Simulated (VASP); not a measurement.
# Ta3Ga (I4/mmm) in VASP: single point with PBE

Aim: the single point of Ta3Ga with PBE.

Program: VASP 6.6.1. These are calculated values, not measurements. Logs are shortened: lines on timing, memory, paths and dates and some standing lists are left out, and cuts for length are marked.

### 1 The cell of the first run

It takes space group I4/mmm (No. 139, tetragonal). The conventional cell has a = 3.978 Å, b = 3.978 Å, c = 8.925 Å, α = 90.00°, β = 90.00°, γ = 90.00°. Within 3.7 Å of Ta (site symmetry 4/mmm) lie 4 Ga at 2.81 Å and 8 Ta at 2.99 Å. Ta (site symmetry -4m2) has 8 Ta at 2.81 to 2.99 Å and 4 Ga at 2.99 Å within 3.7 Å. Ga (site symmetry 4/mmm) has 12 Ta at 2.81 to 2.99 Å within 3.7 Å.

### 2 Single point, PBE

File INCAR:

```
  PREC = Accurate
  ENCUT = 520
  EDIFF = 1E-7
  ISMEAR = 0
  SIGMA = 0.1
  LREAL = False
  LASPH = True
  NELM = 100
  ALGO = Fast
  ISIF = 2
  LWAVE = False
  LCHARG = False
  GGA = PE
  NBANDS = 31
```

File KPOINTS:

```
regular mesh
0
Gamma
  16 16 16
```

File POSCAR:

```
Ta3Ga
1.0
   -1.9889215648      1.9889215648      4.4624131348
    1.9889215648     -1.9889215648      4.4624131348
    1.9889215648      1.9889215648     -4.4624131348
Ta Ga
3 1
Direct
    0.5000000000      0.5000000000      0.0000000000
    0.2500000000      0.7500000000      0.5000000000
    0.7500000000      0.2500000000      0.5000000000
    0.0000000000      0.0000000000      0.0000000000
```

Potentials or basis: VASP PAW PBE potentials, release 64 (Ta_pv, Ga_d).

Started as:

```console
cat potpaw_PBE.64/Ta_pv/POTCAR potpaw_PBE.64/Ga_d/POTCAR > POTCAR
mpirun -np 1 vasp_std > vasp.out
```

OUTCAR:

```text
PREC = Accurate
   ENCUT = 520
   EDIFF = 1E-7
   ISMEAR = 0
   LREAL = False
   LASPH = True
   NELM = 100
   ISIF = 2
   GGA = PE

 ion  position               nearest neighbor table
   1  0.500  0.500  0.000-   4 2.81   4 2.81   4 2.81   4 2.81   3 2.99   2 2.99   3 2.99   3 2.99
                             2 2.99   2 2.99   3 2.99   2 2.99
   2  0.250  0.750  0.500-   3 2.81   3 2.81   3 2.81   3 2.81   4 2.99   1 2.99   4 2.99   1 2.99
                             4 2.99   4 2.99   1 2.99   1 2.99
   3  0.750  0.250  0.500-   2 2.81   2 2.81   2 2.81   2 2.81   4 2.99   1 2.99   4 2.99   4 2.99
                             1 2.99   1 2.99   4 2.99   1 2.99
   4  0.000  0.000  0.000-   1 2.81   1 2.81   1 2.81   1 2.81   3 2.99   2 2.99   3 2.99   2 2.99
                             3 2.99   3 2.99   2 2.99   2 2.99

  LATTYP: Found a body centered tetragonal cell.
 ALAT       =     3.9778431296
 C/A-ratio  =     2.2436345474

  Lattice vectors:

 A1 = (  -1.9889215648,   1.9889215648,   4.4624131348)
 A2 = (   1.9889215648,  -1.9889215648,   4.4624131348)
 A3 = (   1.9889215648,   1.9889215648,  -4.4624131348)

Analysis of symmetry for initial positions (statically):
=====================================================================
 Subroutine PRICEL returns:
 Original cell was already a primitive cell.

 Routine SETGRP: Setting up the symmetry group for a
 body centered tetragonal supercell.

 Subroutine GETGRP returns: Found 16 space group operations
 (whereof 16 operations were pure point group operations)
 out of a pool of 16 trial point group operations.

The static configuration has the point symmetry D_4h.

Analysis of symmetry for dynamics (positions and initial velocities):
=====================================================================
 Subroutine PRICEL returns:
 Original cell was already a primitive cell.

 Routine SETGRP: Setting up the symmetry group for a
 body centered tetragonal supercell.

 Subroutine GETGRP returns: Found 16 space group operations
 (whereof 16 operations were pure point group operations)
 out of a pool of 16 trial point group operations.

The dynamic configuration has the point symmetry D_4h.

 Subroutine INISYM returns: Found 16 space group operations
 (whereof 16 operations are pure point group operations),
 and found     1 'primitive' translations

----------------------------------------------------------------------------------------

                                     Primitive cell

  volume of cell :      70.6098

  direct lattice vectors                    reciprocal lattice vectors
    -1.988921565  1.988921565  4.462413135     0.000000000  0.251392518  0.112046999
     1.988921565 -1.988921565  4.462413135     0.251392518  0.000000000  0.112046999
     1.988921565  1.988921565 -4.462413135     0.251392518  0.251392518  0.000000000

  length of vectors
     5.274916963  5.274916963  5.274916963     0.275232135  0.275232135  0.355522708

  position of ions in fractional coordinates (direct lattice)
     0.500000000  0.500000000  0.000000000
     0.250000000  0.750000000  0.500000000
     0.750000000  0.250000000  0.500000000
     0.000000000  0.000000000  0.000000000

  ion indices of the primitive-cell ions
   primitive index   ion index
                 1           1
                 2           2
                 3           3
                 4           4

----------------------------------------------------------------------------------------

 KPOINTS: regular mesh

Automatic generation of k-mesh.
 Grid dimensions read from file:
 generate k-points for:   16   16   16

 Generating k-lattice:

  Cartesian coordinates                     Fractional coordinates (reciprocal lattice)
     0.000000000  0.015712032  0.007002937     0.062500000 -0.000000000  0.000000000
     0.015712032  0.000000000  0.007002937    -0.000000000  0.062500000  0.000000000
     0.015712032  0.015712032  0.000000000     0.000000000  0.000000000  0.062500000

  Length of vectors
     0.017202008  0.017202008  0.022220169

  Shift w.r.t. Gamma in fractional coordinates (k-lattice)
     0.000000000  0.000000000  0.000000000

 Subroutine IBZKPT returns following result:
 ===========================================

 Found    349 irreducible k-points:

 Following reciprocal coordinates:
            Coordinates               Weight
  0.000000  0.000000  0.000000      1.000000
  0.062500 -0.000000  0.000000      8.000000
  0.125000 -0.000000  0.000000      8.000000
  0.187500  0.000000 -0.000000      8.000000
  0.250000 -0.000000  0.000000      8.000000
  0.312500 -0.000000  0.000000      8.000000
[... 16 lines left out ...]
 -0.125000  0.062500 -0.000000     16.000000
 -0.062500  0.062500  0.000000      4.000000
 [... further k-points ...]
   k-points           NKPTS =    349   k-points in BZ     NKDIM =    349   number of bands    NBANDS=     31
   number of dos      NEDOS =    301   number of ions     NIONS =      4
   total plane-waves  NPLWV =  64000
   dimension x,y,z NGX =    40 NGY =   40 NGZ =   40
   dimension x,y,z NGXF=    80 NGYF=   80 NGZF=   80
   ions per type =               3   1
   NGX,Y,Z   is equivalent  to a cutoff of  12.61, 12.61, 12.61 a.u.
   NGXF,Y,Z  is equivalent  to a cutoff of  25.21, 25.21, 25.21 a.u.
 SYSTEM =  unknown system
   PREC   = accura    normal or accurate (medium, high low for compatibility)
   ISTART =      0    job   : 0-new  1-cont  2-samecut
   ICHARG =      2    charge: 1-file 2-atom 10-const
   ISPIN  =      1    spin polarized calculation?
   LNONCOLLINEAR =      F non collinear calculations
   LSORBIT =      F    spin-orbit coupling
   LASPH  =      T    aspherical Exc in radial PAW
   ENCUT  =  520.0 eV  38.22 Ry    6.18 a.u.   9.81  9.81  9.81*2*pi/ulx,y,z
   NELM   =    100;   NELMIN=  2; NELMDL= -5     # of ELM steps
   EDIFF  = 0.1E-06   stopping-criterion for ELM
   LREAL  =      F    real-space projection
   EDIFFG = 0.1E-05   stopping-criterion for IOM
   NSW    =      0    number of steps for IOM
   IBRION =     -1    ionic relax: 0-MD 1-quasi-New 2-CG
   NFREE  =      0    steps in history (QN), initial steepest desc. (CG)
   ISIF   =      2    stress and relaxation
   ISYM   =      2    0-nonsym 1-usesym 2-fastsym
   POTIM  = 0.5000    time-step for ionic-motion
   TEBEG  =    0.0;   TEEND  =   0.0 temperature during run
   PSTRESS=    0.0 pullay stress
   NELECT =      46.0000    total number of electrons
   NUPDOWN=      -1.0000    fix difference up-down
   EMIN   =  10.00;   EMAX   =-10.00  energy-range for DOS
   EFERMI =   0.00;   METHOD = LEGACY
   ISMEAR =     0;   SIGMA  =   0.10  broadening in eV -4-tet -1-fermi 0-gaus
   EFERMI_NEDOS =   21; number of points for ismear=-14 and -15
   IALGO  =     68    algorithm
   IMIX   =      4    mixing-type and parameters
     AMIX     =   0.40;   BMIX     =  1.00
     AMIX_MAG =   1.60;   BMIX_MAG =  1.00
  volume/ion in A,a.u.               =      17.65       119.12
  Fermi-wavevector in a.u.,A,eV,Ry     =   1.419185  2.681871 27.403313  2.014087
  Thomas-Fermi vector in A             =   2.540232
   LORBIT       =      0    0 simple, 1 ext, 2 COOP (PROOUT), +10 PAW based schemes
   GGA     = PE    functional components
   LHFCALC =     F    Hartree Fock is set to
   AEXX    =    0.0000 exact exchange contribution
   IVDW    =     0    specifies the selected vdW correction
   LEPSILON=     F    determine dielectric tensor
   LRPA    =     F    only Hartree local field effects (RPA)
 non-spin polarized calculation
 RMM-DIIS sequential band-by-band and
 Gauss-broadening in eV      SIGMA  =   0.10
  energy-cutoff  :      520.00
  volume of cell :       70.61
 maximum number of plane-waves:      1929
   NGX = 19   NGY = 19   NGZ = 19

 number of electron      45.9999996 magnetization

 Free energy of the ion-electron system (eV)
  ---------------------------------------------------
  ext. energy  EPLUGINS =         0.00000000
  ---------------------------------------------------
  free energy    TOTEN  =       -38.32333081 eV

  energy without entropy =      -38.29378324  energy(sigma->0) =      -38.30855702

 E-fermi :   6.0865     XC(G=0): -12.4099

 val. band max:        6.0861374845   @ k =   0.3750   0.1250   0.0625
 cond. band min:       6.0930317868   @ k =  -0.2500  -0.3750   0.1875
 fundamental gap:      0.0068943024
 Fermi energy:         6.0864932817

 k-point     1 :       0.0000    0.0000    0.0000
  band No.  band energies     occupation
      1     -28.4247      2.00000
      2     -28.4079      2.00000
      3     -28.4079      2.00000
      4     -28.2478      2.00000
      5     -28.2478      2.00000
      6     -27.9491      2.00000
[... 23 lines left out ...]
     30      11.0538      0.00000
     31      11.6435      0.00000

 k-point     2 :       0.0625   -0.0000    0.0000
  band No.  band energies     occupation
      1     -28.4346      2.00000
      2     -28.4026      2.00000
      3     -28.3889      2.00000
      4     -28.2511      2.00000
      5     -28.2461      2.00000
      6     -27.9459      2.00000
[... 23 lines left out ...]
     30      10.6910      0.00000
     31      11.6331      0.00000

 k-point     3 :       0.1250   -0.0000    0.0000
  band No.  band energies     occupation
      1     -28.4380      2.00000
      2     -28.3872      2.00000
      3     -28.3620      2.00000
      4     -28.2553      2.00000
      5     -28.2402      2.00000
      6     -27.9378      2.00000
[... 23 lines left out ...]
     30      10.3855      0.00000
     31      11.2771      0.00000

 k-point     4 :       0.1875    0.0000   -0.0000
  band No.  band energies     occupation
      1     -28.4278      2.00000
      2     -28.3648      2.00000
      3     -28.3493      2.00000
      4     -28.2430      2.00000
      5     -28.2282      2.00000
      6     -27.9289      2.00000
[... 635 lines left out ...]
     30      10.3054      0.00000
     31      10.8341      0.00000

 k-point    23 :      -0.1250    0.0625   -0.0000
  band No.  band energies     occupation
      1     -28.4569      2.00000
      2     -28.3665      2.00000
      3     -28.3382      2.00000
      4     -28.2686      2.00000
      5     -28.2480      2.00000
      6     -27.9346      2.00000
[... 23 lines left out ...]
     30      10.2492      0.00000
     31      11.0705      0.00000

 k-point    24 :      -0.0625    0.0625    0.0000
  band No.  band energies     occupation
      1     -28.4470      2.00000
      2     -28.3837      2.00000
      3     -28.3759      2.00000
      4     -28.2583      2.00000
      5     -28.2492      2.00000
      6     -27.9427      2.00000
[... 23 lines left out ...]
     30      10.5263      0.00000
     31      11.2864      0.00000

 [... further k-points ...]

------------------------ aborting loop because EDIFF is reached ----------------------------------------

  FORCE on cell =-STRESS in cart. coord.  units (eV):
  Direction    XX          YY          ZZ          XY          YZ          ZX
  --------------------------------------------------------------------------------------
  -------------------------------------------------------------------------------------
  Total        0.0729248      0.0729248      0.0538688      0.0000000     -0.0000000      0.0000000
  in kB        1.6547058      1.6547058      1.2223141      0.0000000     -0.0000000      0.0000000
  external PRESSURE =       1.5105752 kB  Pullay stress =       0.0000000 kB

 VOLUME and BASIS-vectors are now :
 -----------------------------------------------------------------------------
  energy-cutoff  :      520.00
  volume of cell :       70.61
      direct lattice vectors                 reciprocal lattice vectors
    -1.988921565  1.988921565  4.462413135     0.000000000  0.251392518  0.112046999
     1.988921565 -1.988921565  4.462413135     0.251392518  0.000000000  0.112046999
     1.988921565  1.988921565 -4.462413135     0.251392518  0.251392518  0.000000000

 POSITION                                       TOTAL-FORCE (eV/Angst)
 -----------------------------------------------------------------------------------
      0.00000      0.00000      4.46241        -0.000000      0.000000      0.000000
      1.98892      0.00000      2.23121         0.000000      0.000000     -0.000000
      0.00000      1.98892      2.23121        -0.000000     -0.000000     -0.000000
      0.00000      0.00000      0.00000        -0.000000      0.000000      0.000000
 -----------------------------------------------------------------------------------
    total drift:                               -0.000000     -0.000000      0.000000

  FREE ENERGIE OF THE ION-ELECTRON SYSTEM (eV)
  ---------------------------------------------------
  free  energy   TOTEN  =       -38.3233308072 eV

  energy  without entropy=      -38.2937832391  energy(sigma->0) =      -38.30855702
```

Run time: 10 min. Hardware: 1 thread of Intel Xeon 6975P-C (Granite Rapids), shared host; peak memory 0.75 GiB.

Results:

- Free energy: -38.3233 eV
- Pressure: 0.2 GPa
- Band gap on the k mesh: zero (bands 23 and 24 overlap by 1.27 eV)

Caveat: spin-orbit coupling is left out, which moves the levels of the heavy elements.
